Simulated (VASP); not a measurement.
The system is InSb.

```
CELL_PARAMETERS angstrom
0.00000 3.04221 3.04221
3.04221 0.00000 3.04221
3.04221 3.04221 0.00000
ATOMIC_POSITIONS crystal
In 0.00000 0.00000 0.00000
Sb 0.50000 0.50000 0.50000
```

Base run:

```yaml
Program: VASP 6.6.1
Functional: r2SCAN
Potentials_or_basis: VASP PAW PBE potentials, release 64 (In_d, Sb)
Cutoff: 550 eV
k_mesh: 8 × 8 × 8
Occupations: fermi-dirac, width 0.02 eV
Spin: no spin polarisation
```

Its results: band gap on the k mesh zero (bands 9 and 10 overlap by 2.86 eV); pressure 0.2 GPa.

Task: The run is repeated on the same cell with these changes: functional from r2SCAN to PBE; cutoff from 550 eV to 500 eV. What comes out?

Result: Band gap on the k mesh zero (bands 9 and 10 overlap by 2.74 eV); pressure 1.8 GPa.

Caveats: the structure was generated, so it needn't be the stable form of InSb; spin-orbit coupling is left out, which moves the levels of the heavy elements; the PAW data sets were made with another functional, which shifts forces and pressure a little (at least some runs).

Wall times with 2 atoms in the input: PBE single point, 14 s; r2SCAN single point, 1.7 min. They ran on one MPI rank of Intel Xeon Platinum 8259CL (Skylake/Cascade Lake). Launch command: `mpirun -np 1 vasp_std > vasp.out`. The times give a sense of scale, and aren't a controlled comparison. The hosts were shared, so the times are rough.
